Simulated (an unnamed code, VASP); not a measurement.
## Sn3PbO4 in VASP and in the unnamed code

```xyz
8
Lattice="3.9023 0.0000 0.0000 0.0000 3.9023 0.0000 0.0000 0.0000 9.9459" Properties=species:S:1:pos:R:3 pbc="T T T"
Sn    1.9512    1.9512    1.1781
Sn    1.9512    1.9512    6.1511
Sn    0.0000    0.0000    8.7678
Pb    0.0000    0.0000    3.7949
O     0.0000    1.9512    0.0000
O     0.0000    1.9512    4.9730
O     1.9512    0.0000    0.0000
O     1.9512    0.0000    4.9730
```

Alike in both runs: task relaxation of cell and atoms; functional PBE; k mesh 4 × 4 × 2; occupations gaussian, width 0.1 eV; no spin polarisation.

|  | VASP | unnamed code |
| --- | --- | --- |
| version | VASP 6.6.1 | unnamed code |
| potentials or method | VASP PAW PBE potentials, release 64 (Sn_d, Pb_d, O) | scalar-relativistic, plane waves, PAW |
| plane-wave cutoff (eV) | 600 | 420 |
| valence electrons in the cell | 80 | 80 |

|  | VASP | unnamed code | unnamed code less VASP |
| --- | --- | --- | --- |
| gap on the k mesh at the Fermi level, each at its own relaxed structure (eV) | 0.82 | 0.75 | -0.069 |
| relaxed volume (Å³/atom) | 19.85 | 19.60 | -0.257 |
| relaxed length of the cell vector where the two differ most in proportion (Å) | 10.410 | 10.268 | -0.1412 |

Spin-orbit coupling is off throughout.

Cost of the runs:

|  | VASP | unnamed code |
| --- | --- | --- |
| wall time | not given | 114 s |
| run on | 1 core | 1 thread |
| processor | Intel Xeon Platinum 8375C (Ice Lake) | Intel Xeon at 2.5 GHz (Skylake/Cascade Lake) |
| launch command | `mpirun -np 1 vasp_std > vasp.out` | `dft run input.yaml --threads 1 --pin off --max-ram 2560MiB --backend cpu --events-out ev --progress --plain --runs-dir out` |

Each time is that of a single run on a host shared with other jobs, which can slow it. The unnamed code's time covers its whole relaxation, of 7 steps. The unnamed code was a development build. These times show the scale of the cost.
